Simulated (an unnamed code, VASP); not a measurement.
**K: VASP beside the unnamed code**

The input INCAR:

```
SYSTEM = K
PREC = Accurate
ENCUT = 520
EDIFF = 1E-6
ISMEAR = 0
SIGMA = 0.15
LREAL = .FALSE.
LASPH = .TRUE.
NELM = 80
ALGO = Fast
ISIF = 2
LWAVE = .FALSE.
LCHARG = .FALSE.
GGA = PS
NBANDS = 10
```

KPOINTS

```
regular mesh
0
G
  14 14 14
  0 0 0
```

POSCAR

```
K
1.0
   -1.3852719847      2.7705439694      2.7705439694
    2.7705439694     -1.3852719847      2.7705439694
    2.7705439694      2.7705439694     -1.3852719847
K
1
Direct
    0.0000000000      0.0000000000      0.0000000000
```

Input for the unnamed code:

```yaml
crystal:
  lattice:
    - [-1.3852719847, 2.7705439694, 2.7705439694]
    - [2.7705439694, -1.3852719847, 2.7705439694]
    - [2.7705439694, 2.7705439694, -1.3852719847]
  atoms:
    - { symbol: K, position: [0.0, 0.0, 0.0] }
basis:
  ecutwfc: 420
kpoints:
  mp_grid: { grid: [14, 14, 14] }
hamiltonian:
  xc: pbesol
scf:
  occupations: { method: gaussian, width: 0.15 }
output:
  forces: true
  stress: true
  eigenvalues: true
```

Alike in both runs: task single point; functional PBEsol; k mesh 14 × 14 × 14; occupations gaussian, width 0.15 eV; no spin polarisation.

|  | VASP | unnamed code |
| --- | --- | --- |
| version | VASP 6.6.1 | unnamed code |
| potentials or method | VASP PAW PBE potentials, release 64 (K_sv) | scalar-relativistic, plane waves, PAW |
| plane-wave cutoff (eV) | 520 | 420 |
| valence electrons in the cell | 9 | 9 |

```tsv
	VASP	unnamed code	unnamed code less VASP
gap on the k mesh at the Fermi level (eV)	none	none	-
pressure (GPa)	0.2	0.2	+0.01
```

VASP's potentials were made for PBE, not for PBEsol. A gap of «none» marks a metal or a gap that the smearing closes.

How long it took:

- unnamed code: 3.2 s of wall time on 1 thread of an Arm Neoverse V2, started by `dft run input.yaml --threads 1 --pin off --max-ram 2560MiB --backend cpu --events-out ev --progress --plain --runs-dir out`.

Each time is that of a single run on a shared host, so it is rough. A run may also have computed things that aren't shown. The unnamed code was a development build. These times show the scale of the cost.
